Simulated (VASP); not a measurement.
Input of a VASP 6.6.1 run:

File POSCAR:

```
CdS
1.0
    0.0000000000      3.0538442205      3.0538442205
    3.0538442205      0.0000000000      3.0538442205
    3.0538442205      3.0538442205      0.0000000000
Cd S
1 1
Direct
    0.0000000000      0.0000000000      0.0000000000
    0.2500000000      0.2500000000      0.2500000000
```

INCAR.step1

```
PREC     = Accurate       # precision mode
ENCUT    = 520            # plane-wave cutoff, eV
EDIFF    = 1E-5           # SCF threshold, eV
ISMEAR   = 0              # smearing method
SIGMA    = 0.01           # smearing width, eV
LREAL    = F              # projectors in reciprocal space
LASPH    = T              # aspherical terms in the spheres
NELM     = 80             # most SCF steps
ALGO     = Normal         # electronic algorithm
ISIF     = 2              # what is computed and relaxed
LWAVE    = T              # write WAVECAR
LCHARG   = F              # write CHGCAR
NBANDS   = 16             # bands
GGA      = PE             # functional
```

File INCAR.step2:

```
PREC     = Accurate       # precision mode
ENCUT    = 520            # plane-wave cutoff, eV
EDIFF    = 1E-7           # SCF threshold, eV
ISMEAR   = 0              # smearing method
SIGMA    = 0.01           # smearing width, eV
LREAL    = F              # projectors in reciprocal space
LASPH    = T              # aspherical terms in the spheres
NELM     = 80             # most SCF steps
ALGO     = Normal         # electronic algorithm
ISIF     = 2              # what is computed and relaxed
LWAVE    = F              # write WAVECAR
LCHARG   = F              # write CHGCAR
GGA      = PE             # functional
LHFCALC  = T              # exact exchange
HFSCREEN = 0.2079         # screening, 1/A
PRECFOCK = Normal       
NBANDS   = 16             # bands
ISTART   = 1
```

The input KPOINTS:

```
regular mesh
0
Gamma
  6 6 6
```

Potentials or basis: VASP PAW PBE potentials, release 64 (Cd, S).

The run is started by

```bash
$ cat potpaw_PBE.64/Cd/POTCAR potpaw_PBE.64/S/POTCAR > POTCAR
$ cp INCAR.step1 INCAR
$ mpirun -np 1 vasp_std > vasp.out
$ cp INCAR.step2 INCAR
$ mpirun -np 1 vasp_std > vasp.out
```

Q: What does it give for the pressure?

A: -5.0 GPa.

Q: What does it give for the band gap on the k mesh?

A: 1.80 eV.

Caveat: the cell differs from its parent crystal (strain +3.9%); the cell stands under tension; the structure was generated, so it needn't be the stable form of CdS; the PAW data sets were made with another functional, which shifts forces and pressure a little.

Timing: the HSE06 single point behind this (2 atoms in its input) took 99 min of wall time on one MPI rank of virtual AMD Turin. The host was shared with other jobs, which can slow a run.
